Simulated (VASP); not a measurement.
# MgSnO2: relaxation of cell and atoms with PBE

Crystal: MgSnO2.

```
Mg Sn O
1.0
     3.62203    0.00000    0.00000
     0.00000    3.62203    0.00000
     0.00000    0.00000    5.14000
Mg Sn O
1 1 2
Direct
  0.50000 0.50000 0.50000
  0.00000 0.00000 0.00000
  0.00000 0.50000 0.23759
  0.50000 0.00000 0.76241
```

The cell was generated, and may not be a known phase.

```json
{
  "Program": "VASP 6.6.1",
  "Task": "relaxation of cell and atoms",
  "Functional": "PBE",
  "Potentials or basis": "VASP PAW PBE potentials, release 64 (Mg, Sn_d, O)",
  "Cutoff": "600 eV",
  "k mesh": "6 × 6 × 4",
  "Occupations": "gaussian, width 0.1 eV",
  "Spin": "no spin polarisation",
  "Dipole correction": "no",
  "Further INCAR settings": "ALGO = Normal; EDIFF = 1e-07; IBRION = 2; EDIFFG = -0.04; NSW = 90; ISIF = 3"
}
```

```yaml
Relaxed_volume: 15.89 Å³/atom
Relaxed_cell: a = 3.461 Å, b = 3.461 Å, c = 5.308 Å, α = 90.00°, β = 90.00°, γ = 90.00°
Space_group_after_relaxing_to_0.1_Å: P-4m2 (No. 115)
Energy_gained_by_relaxing: 213.2 meV/atom
Ionic_steps: 14
Pressure_after_relaxing: -0.3 GPa
Largest_force_after_relaxing: 0.006 eV/Å
Band_gap_on_the_k_mesh: zero (bands 14 and 15 overlap by 0.12 eV)
```

Forces in eV/Å, atoms in the order of the input:
```
Mg   0.000  0.000  0.000
Sn   0.000  0.000  0.000
O    0.000  0.000 -0.006
O    0.000  0.000  0.006
```

Stress tensor (GPa, compression positive):
```
-0.27  0.00  0.00
 0.00 -0.27  0.00
 0.00  0.00 -0.37
```

Step by step:
```
step  energy change (eV)  largest force (eV/Å)  pressure (GPa)  volume (Å³)
   1              0.0000                1.9171           -0.89        67.43
   2             -0.3508                1.6277           -1.07        66.51
   3             -0.7889                0.1558           -0.24        63.72
   4             -0.7946                0.0840           -0.42        64.03
   5             -0.7945                0.0308           -0.39        63.96
   6             -0.8063                0.0644            0.39        63.34
   7             -0.8115                0.2092            1.48        62.50
   8             -0.8181                0.2409            1.14        62.72
   9             -0.8311                0.3356            0.14        63.37
  10             -0.8223                0.5088           -1.75        64.52
  11             -0.8336                0.3857           -0.41        63.71
  12             -0.8436                0.2720           -0.38        63.67
  13             -0.8525                0.0479           -0.32        63.58
  14             -0.8527                0.0055           -0.30        63.56
```

Final structure:
```yaml
crystal:
  lattice:
    - [3.46055, 0.00000, 0.00000]
    - [0.00000, 3.46055, 0.00000]
    - [0.00000, 0.00000, 5.30772]
  atoms:
    - { symbol: Mg, position: [0.50000, 0.50000, 0.50000] }
    - { symbol: Sn, position: [0.00000, 0.00000, 0.00000] }
    - { symbol: O, position: [0.00000, 0.50000, 0.30045] }
    - { symbol: O, position: [0.50000, 0.00000, 0.69955] }
```

Levels at points of the mesh, in eV from the Fermi level:
```csv
k point,band 10,band 11,band 12,band 13,band 14,band 15,band 16,band 17,band 18
"(0.00, 0.00, 0.00)",-4.11,-3.94,-3.17,-3.17,-3.15,1.20,4.82,5.20,5.20
"(0.50, 0.00, 0.00)",-5.09,-4.87,-3.58,-3.37,-0.66,0.53,3.65,6.04,6.09
"(0.50, 0.50, 0.00)",-4.50,-4.50,-4.48,-4.13,-0.57,0.04,0.04,4.80,6.42
"(0.00, 0.00, 0.50)",-3.80,-3.80,-3.52,-3.52,-1.16,0.02,5.20,5.20,5.34
"(0.50, 0.00, 0.50)",-3.98,-3.79,-3.58,-3.34,-1.64,0.43,3.61,5.14,5.76
"(0.50, 0.50, 0.50)",-5.12,-4.81,-4.81,-4.41,0.13,1.21,1.21,4.82,6.55
```

Run time: 5.9 min on 1 thread of Intel Xeon 8259CL (shared host), peak memory 0.24 GiB.

Caveat: semilocal functionals underestimate gaps, and a narrow one can read as zero; spin-orbit coupling is left out, which moves the levels of the heavy elements.
